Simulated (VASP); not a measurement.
CaZr:

```
Ca Zr
1.0
     0.00000    2.84130    2.84130
     2.84130    0.00000    2.84130
     2.84130    2.84130    0.00000
Ca Zr
1 1
Direct
  0.50000 0.50000 0.50000
  0.00000 0.00000 0.00000
```

The cell was generated, and may not be a known phase.

| Property | Result |
| --- | --- |
| Program | VASP 6.6.1 |
| Task | relaxation of cell and atoms |
| Functional | PBE |
| Potentials or basis | VASP PAW PBE potentials, release 64 (Ca_sv, Zr_sv) |
| Cutoff | 500 eV |
| k mesh | 6 × 6 × 6 |
| Occupations | gaussian, width 0.1 eV |
| Spin | no spin polarisation |

At the start: pressure 13.2 GPa; volume 22.94 Å³/atom.

Where does the relaxation end?

Over 4 steps the energy falls by 255.3 meV/atom and the volume is 30.72 Å³/atom (+33.9 %); space group Fm-3m (No. 225, to 0.1 Å) before and after.

The path:
```tsv
step	energy change (eV)	largest force (eV/Å)	pressure (GPa)	volume (Å³)
1	0.0000	0.0000	13.16	45.88
2	-0.5055	0.0000	0.90	59.56
3	-0.5102	0.0000	-0.27	62.04
4	-0.5107	0.0000	-0.01	61.44
```

Final structure:
```
Ca Zr
1.0
     0.00000    3.13197    3.13197
     3.13197    0.00000    3.13197
     3.13197    3.13197    0.00000
Ca Zr
1 1
Cartesian
  3.1320 3.1320 3.1320
  0.0000 0.0000 0.0000
```

Caveat: the volume moved by over 15 % at a fixed basis, so the end points are rough.

Cost: the PBE cell relaxation behind this (2 atoms in its input) took 50 s of wall time on one MPI rank of Intel Xeon (Emerald Rapids). Launch command: `mpirun -np 1 vasp_std > vasp.out`. The host was shared with other jobs, which can slow a run.
